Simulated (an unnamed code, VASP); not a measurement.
# TiAl in VASP and in the unnamed code

```xyz
2
Lattice="2.9843 0.0000 0.0000 0.0000 2.9843 0.0000 0.0000 0.0000 3.5263" Properties=species:S:1:pos:R:3 pbc="T T T"
Ti    0.0000    0.0000    0.0000
Al    1.4922    1.4922    1.7631
```

Alike in both runs: task single point; functional LDA; k mesh 16 × 16 × 16; occupations gaussian, width 0.15 eV; no spin polarisation.

|  | VASP | unnamed code |
| --- | --- | --- |
| version | VASP 6.6.1 | unnamed code |
| potentials or method | VASP PAW LDA potentials, release 64 (Ti_sv, Al) | scalar-relativistic, plane waves, PAW |
| plane-wave cutoff (eV) | 520 | 520 |
| valence electrons in the cell | 15 | 15 |

VASP gave:

```
gap on the k mesh at the Fermi level (eV)                     : none
pressure (GPa)                                                : -3.2
traceless stress, the component that is largest in VASP (GPa) : 6.44
```

Task: Which values does the unnamed code return?

Result: gap on the k mesh at the Fermi level (eV): none; pressure (GPa): -3.4; traceless stress, the component that is largest in VASP (GPa): 6.45.

The unnamed code warns that its potentials were made for another functional, while VASP's fit it. LDA's correlation is that of Perdew and Zunger in VASP and of Perdew and Wang (1992) in the unnamed code. A gap of «none» marks a metal or a gap that the smearing closes.

How long it took:

|  | VASP | unnamed code |
| --- | --- | --- |
| wall time | not given | 4.8 s |
| run on | 1 core | 1 thread |
| processor | Intel Xeon 8259CL | AMD EPYC 9R45 (Zen 5) |
| launch command | `mpirun -np 1 vasp_std > vasp.out` | `dft run input.yaml --threads 1 --pin off --max-ram 2048MiB --backend cpu --events-out ev --progress --plain --runs-dir out` |

Each time is that of a single run on a host shared with other jobs, which can slow it. A time includes anything else that the run computed. The unnamed code was a development build. These times show the scale of the cost.
